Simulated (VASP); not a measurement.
# SiS2 (I-42d) in VASP: single point with PBE

Aim: the single point of SiS2 with PBE.

Everything below comes from runs of VASP 6.6.1. Logs are shortened: lines on timing, memory, paths and dates and some standing lists are left out, and cuts for length are marked.

### Step 1. The cell of the first run

It takes space group I-42d (No. 122, tetragonal). Conventional cell: a = 5.660 Å, b = 5.660 Å, c = 8.689 Å, α = 90.00°, β = 90.00°, γ = 90.00°. Si (site symmetry -4) has 4 S at 2.15 Å within 2.9 Å. S (site symmetry 2) has 2 Si at 2.15 Å within 2.9 Å.

### Step 2. Single point, PBE

The input, INCAR:

```
PREC     = Accurate       # precision mode
ENCUT    = 500            # plane-wave cutoff, eV
EDIFF    = 1E-6           # SCF threshold, eV
ISMEAR   = 0              # smearing method
SIGMA    = 0.02           # smearing width, eV
LREAL    = False          # projectors in reciprocal space
LASPH    = True           # aspherical terms in the spheres
NELM     = 120            # most SCF steps
ALGO     = Normal         # electronic algorithm
ISIF     = 2              # what is computed and relaxed
LWAVE    = False          # write WAVECAR
LCHARG   = False          # write CHGCAR
GGA      = PE             # functional
NBANDS   = 44             # bands
GGA_COMPAT= False
```

The input, KPOINTS:

```
Automatic mesh
0
Gamma
  4 4 4
```

The input, POSCAR:

```
SiS2
1.0
    5.6597816378      0.0000000000      0.0000000000
    0.0000000000      5.6597816378      0.0000000000
    0.0000000000      0.0000000000      8.6894637864
Si S
4 8
Direct
    0.0000000000      0.0000000000      0.0000000000
    0.5000000000      0.5000000000      0.5000000000
    0.0000000000      0.5000000000      0.2500000000
    0.5000000000      0.0000000000      0.7500000000
    0.2134594290      0.2500000000      0.1250000000
    0.7134594290      0.7500000000      0.6250000000
    0.2500000000      0.7134594290      0.3750000000
    0.7500000000      0.2134594290      0.8750000000
    0.7500000000      0.2865405710      0.3750000000
    0.2500000000      0.7865405710      0.8750000000
    0.7865405710      0.7500000000      0.1250000000
    0.2865405710      0.2500000000      0.6250000000
```

Potentials or basis: VASP PAW PBE potentials, release 64 (Si, S).

Run with:

```console
cat potpaw_PBE.64/Si/POTCAR potpaw_PBE.64/S/POTCAR > POTCAR
mpirun -np 1 vasp_std > vasp.out
```

OUTCAR:

```text
PREC = Accurate
   ENCUT = 500
   EDIFF = 1E-6
   ISMEAR = 0
   LREAL = False
   LASPH = True
   NELM = 120
   ISIF = 2
   GGA = PE

 ion  position               nearest neighbor table
   1  0.000  0.000  0.000-   5 2.15   8 2.15  10 2.15  11 2.15
   2  0.500  0.500  0.500-   6 2.15   7 2.15   9 2.15  12 2.15
   3  0.000  0.500  0.250-   5 2.15   7 2.15   9 2.15  11 2.15
   4  0.500  0.000  0.750-   6 2.15   8 2.15  10 2.15  12 2.15
   5  0.213  0.250  0.125-   1 2.15   3 2.15
   6  0.713  0.750  0.625-   2 2.15   4 2.15
   7  0.250  0.713  0.375-   2 2.15   3 2.15
   8  0.750  0.213  0.875-   1 2.15   4 2.15
   9  0.750  0.287  0.375-   2 2.15   3 2.15
  10  0.250  0.787  0.875-   1 2.15   4 2.15
  11  0.787  0.750  0.125-   1 2.15   3 2.15
  12  0.287  0.250  0.625-   2 2.15   4 2.15

  LATTYP: Found a simple tetragonal cell.
 ALAT       =     5.6597816378
 C/A-ratio  =     1.5353001834

  Lattice vectors:

 A1 = (   5.6597816378,   0.0000000000,   0.0000000000)
 A2 = (   0.0000000000,   5.6597816378,   0.0000000000)
 A3 = (   0.0000000000,   0.0000000000,   8.6894637864)

Analysis of symmetry for initial positions (statically):
=====================================================================
 Subroutine PRICEL returns following result:

  LATTYP: Found a body centered tetragonal cell.
 ALAT       =     5.6597816378
 C/A-ratio  =     1.5353001834

  Lattice vectors:

 A1 = (   2.8298908189,  -2.8298908189,  -4.3447318932)
 A2 = (  -2.8298908189,   2.8298908189,  -4.3447318932)
 A3 = (   2.8298908189,   2.8298908189,   4.3447318932)

   2 primitive cells build up your supercell.

 Routine SETGRP: Setting up the symmetry group for a
 simple tetragonal supercell.

 Subroutine GETGRP returns: Found  8 space group operations
 (whereof  4 operations were pure point group operations)
 out of a pool of 16 trial point group operations.

The static configuration has the point symmetry S_4 .
 The point group associated with its full space group is D_2d.

Analysis of symmetry for dynamics (positions and initial velocities):
=====================================================================
 Subroutine PRICEL returns following result:

  LATTYP: Found a body centered tetragonal cell.
 ALAT       =     5.6597816378
 C/A-ratio  =     1.5353001834

  Lattice vectors:

 A1 = (   2.8298908189,  -2.8298908189,  -4.3447318932)
 A2 = (  -2.8298908189,   2.8298908189,  -4.3447318932)
 A3 = (   2.8298908189,   2.8298908189,   4.3447318932)

   2 primitive cells build up your supercell.

 Routine SETGRP: Setting up the symmetry group for a
 simple tetragonal supercell.

 Subroutine GETGRP returns: Found  8 space group operations
 (whereof  4 operations were pure point group operations)
 out of a pool of 16 trial point group operations.

The dynamic configuration has the point symmetry S_4 .
 The point group associated with its full space group is D_2d.

 Subroutine INISYM returns: Found  8 space group operations
 (whereof  4 operations are pure point group operations),
 and found     2 'primitive' translations

----------------------------------------------------------------------------------------

                                     Primitive cell

  volume of cell :     139.1754

  direct lattice vectors                    reciprocal lattice vectors
     2.829890819 -2.829890819 -4.344731893     0.176685262  0.000000000 -0.115081900
    -2.829890819  2.829890819 -4.344731893     0.000000000  0.176685262 -0.115081900
     2.829890819  2.829890819  4.344731893     0.176685262  0.176685262  0.000000000

  length of vectors
     5.907051660  5.907051660  5.907051660     0.210859018  0.210859018  0.249870693

  position of ions in fractional coordinates (direct lattice)
     0.000000000  0.000000000  0.000000000
     0.750000000  0.250000000  0.500000000
     0.088459429  0.125000000  0.463459429
     0.875000000  0.338459429  0.963459429
     0.375000000  0.911540571  0.036540571
     0.661540571  0.625000000  0.536540571

  ion indices of the primitive-cell ions
   primitive index   ion index
                 1           1
                 2           3
                 3           5
                 4           8
                 5          10
                 6          11

----------------------------------------------------------------------------------------

 KPOINTS: Automatic mesh

Automatic generation of k-mesh.
 Grid dimensions read from file:
 generate k-points for:    4    4    4

 Generating k-lattice:

  Cartesian coordinates                     Fractional coordinates (reciprocal lattice)
     0.044171315  0.000000000  0.000000000     0.250000000  0.000000000  0.000000000
     0.000000000  0.044171315  0.000000000     0.000000000  0.250000000  0.000000000
     0.000000000  0.000000000  0.028770475     0.000000000  0.000000000  0.250000000

  Length of vectors
     0.044171315  0.044171315  0.028770475

  Shift w.r.t. Gamma in fractional coordinates (k-lattice)
     0.000000000  0.000000000  0.000000000

 Subroutine IBZKPT returns following result:
 ===========================================

 Found     18 irreducible k-points:

 Following reciprocal coordinates:
            Coordinates               Weight
  0.000000  0.000000  0.000000      1.000000
  0.250000  0.000000  0.000000      4.000000
  0.500000  0.000000  0.000000      2.000000
  0.250000  0.250000  0.000000      4.000000
  0.500000  0.250000  0.000000      4.000000
  0.500000  0.500000  0.000000      1.000000
[... 10 lines left out ...]
  0.500000  0.250000  0.500000      4.000000
  0.500000  0.500000  0.500000      1.000000
   k-points           NKPTS =     18   k-points in BZ     NKDIM =     18   number of bands    NBANDS=     44
   number of dos      NEDOS =    301   number of ions     NIONS =     12
   total plane-waves  NPLWV = 112896
   dimension x,y,z NGX =    42 NGY =   42 NGZ =   64
   dimension x,y,z NGXF=    84 NGYF=   84 NGZF=  128
   ions per type =               4   8
   NGX,Y,Z   is equivalent  to a cutoff of  12.34, 12.34, 12.24 a.u.
   NGXF,Y,Z  is equivalent  to a cutoff of  24.67, 24.67, 24.49 a.u.
 SYSTEM =  unknown system
   PREC   = accura    normal or accurate (medium, high low for compatibility)
   ISTART =      0    job   : 0-new  1-cont  2-samecut
   ICHARG =      2    charge: 1-file 2-atom 10-const
   ISPIN  =      1    spin polarized calculation?
   LNONCOLLINEAR =      F non collinear calculations
   LSORBIT =      F    spin-orbit coupling
   LASPH  =      T    aspherical Exc in radial PAW
   ENCUT  =  500.0 eV  36.75 Ry    6.06 a.u.  10.32 10.32 15.84*2*pi/ulx,y,z
   NELM   =    120;   NELMIN=  2; NELMDL= -5     # of ELM steps
   EDIFF  = 0.1E-05   stopping-criterion for ELM
   LREAL  =      F    real-space projection
   EDIFFG = 0.1E-04   stopping-criterion for IOM
   NSW    =      0    number of steps for IOM
   IBRION =     -1    ionic relax: 0-MD 1-quasi-New 2-CG
   NFREE  =      0    steps in history (QN), initial steepest desc. (CG)
   ISIF   =      2    stress and relaxation
   ISYM   =      2    0-nonsym 1-usesym 2-fastsym
   POTIM  = 0.5000    time-step for ionic-motion
   TEBEG  =    0.0;   TEEND  =   0.0 temperature during run
   PSTRESS=    0.0 pullay stress
   NELECT =      64.0000    total number of electrons
   NUPDOWN=      -1.0000    fix difference up-down
   EMIN   =  10.00;   EMAX   =-10.00  energy-range for DOS
   EFERMI =   0.00;   METHOD = LEGACY
   ISMEAR =     0;   SIGMA  =   0.02  broadening in eV -4-tet -1-fermi 0-gaus
   EFERMI_NEDOS =   21; number of points for ismear=-14 and -15
   IALGO  =     38    algorithm
   IMIX   =      4    mixing-type and parameters
     AMIX     =   0.40;   BMIX     =  1.00
     AMIX_MAG =   1.60;   BMIX_MAG =  1.00
  volume/ion in A,a.u.               =      23.20       156.53
  Fermi-wavevector in a.u.,A,eV,Ry     =   1.002930  1.895263 13.685679  1.005869
  Thomas-Fermi vector in A             =   2.135449
   LORBIT       =      0    0 simple, 1 ext, 2 COOP (PROOUT), +10 PAW based schemes
   GGA     = PE    functional components
   LHFCALC =     F    Hartree Fock is set to
   AEXX    =    0.0000 exact exchange contribution
   IVDW    =     0    specifies the selected vdW correction
   LEPSILON=     F    determine dielectric tensor
   LRPA    =     F    only Hartree local field effects (RPA)
 non-spin polarized calculation
 Gauss-broadening in eV      SIGMA  =   0.02
  energy-cutoff  :      500.00
  volume of cell :      278.35
 maximum number of plane-waves:      7120
 NGX is ok and might be reduce to    42
   NGX = 21   NGY = 21   NGZ = 31

 number of electron      63.9999976 magnetization

 Free energy of the ion-electron system (eV)
  ---------------------------------------------------
  ext. energy  EPLUGINS =         0.00000000
  ---------------------------------------------------
  free energy    TOTEN  =       -62.27266493 eV

  energy without entropy =      -62.27266493  energy(sigma->0) =      -62.27266493

 E-fermi :   2.4330     XC(G=0):  -8.6253

 val. band max:        2.2999118824   @ k =   0.2500   0.0000   0.0000
 cond. band min:       5.6191311858   @ k =   0.2500   0.0000   0.0000
 fundamental gap:      3.3192193034
 Fermi energy:         2.4329811752

 k-point     1 :       0.0000    0.0000    0.0000
  band No.  band energies     occupation
      1     -11.6641      2.00000
      2     -10.6241      2.00000
      3     -10.6241      2.00000
      4      -9.5246      2.00000
      5      -9.5246      2.00000
      6      -9.4268      2.00000
[... 36 lines left out ...]
     43       8.2056      0.00000
     44       8.5719      0.00000
[... 758 lines left out ...]
      4     -10.6619      2.00000
      5      -9.4224      2.00000
      6      -9.4224      2.00000
[... 36 lines left out ...]
     43       8.2123      0.00000
     44       8.2443      0.00000

------------------------ aborting loop because EDIFF is reached ----------------------------------------

  FORCE on cell =-STRESS in cart. coord.  units (eV):
  Direction    XX          YY          ZZ          XY          YZ          ZX
  --------------------------------------------------------------------------------------
  -------------------------------------------------------------------------------------
  Total       -0.4445032     -0.4445032     -0.1672841      0.0000000     -0.0000000      0.0000000
  in kB       -2.5585453     -2.5585453     -0.9628816      0.0000000     -0.0000000      0.0000000
  external PRESSURE =      -2.0266574 kB  Pullay stress =       0.0000000 kB

 VOLUME and BASIS-vectors are now :
 -----------------------------------------------------------------------------
  energy-cutoff  :      500.00
  volume of cell :      278.35
      direct lattice vectors                 reciprocal lattice vectors
     5.659781638  0.000000000  0.000000000     0.176685262  0.000000000  0.000000000
     0.000000000  5.659781638  0.000000000     0.000000000  0.176685262  0.000000000
     0.000000000  0.000000000  8.689463786     0.000000000  0.000000000  0.115081900

 POSITION                                       TOTAL-FORCE (eV/Angst)
 -----------------------------------------------------------------------------------
      0.00000      0.00000      0.00000        -0.000000      0.000000      0.000000
      2.82989      2.82989      4.34473        -0.000000      0.000000      0.000000
      0.00000      2.82989      2.17237         0.000000      0.000000      0.000000
      2.82989      0.00000      6.51710         0.000000      0.000000      0.000000
      1.20813      1.41495      1.08618        -0.032141     -0.000000      0.000000
      4.03802      4.24484      5.43091        -0.032141     -0.000000      0.000000
      1.41495      4.03802      3.25855        -0.000000     -0.032141      0.000000
      4.24484      1.20813      7.60328         0.000000     -0.032141      0.000000
      4.24484      1.62176      3.25855         0.000000      0.032141     -0.000000
      1.41495      4.45165      7.60328        -0.000000      0.032141      0.000000
      4.45165      4.24484      1.08618         0.032141      0.000000      0.000000
      1.62176      1.41495      5.43091         0.032141      0.000000      0.000000
 -----------------------------------------------------------------------------------
    total drift:                               -0.000000     -0.000000      0.000000

  FREE ENERGIE OF THE ION-ELECTRON SYSTEM (eV)
  ---------------------------------------------------
  free  energy   TOTEN  =       -62.2726649321 eV

  energy  without entropy=      -62.2726649321  energy(sigma->0) =      -62.27266493
```

Run time: 5.4 min. Hardware: 1 thread of Oxide Virtual Turin-like, shared host; peak memory 0.36 GiB.

What came out:

```yaml
Free_energy: -62.2727 eV
Pressure: -0.2 GPa
Largest_force: 0.032 eV/Å
Band_gap_on_the_k_mesh: 3.32 eV
```

Forces on the atoms (eV/Å):
```
Si   0.000  0.000  0.000
Si   0.000  0.000  0.000
Si   0.000  0.000  0.000
Si   0.000  0.000  0.000
S   -0.032  0.000  0.000
S   -0.032  0.000  0.000
S    0.000 -0.032  0.000
S    0.000 -0.032  0.000
S    0.000  0.032  0.000
S    0.000  0.032  0.000
S    0.032  0.000  0.000
S    0.032  0.000  0.000
```

Stress tensor (GPa, compression positive):
```
-0.26  0.00  0.00
 0.00 -0.26  0.00
 0.00  0.00 -0.10
```
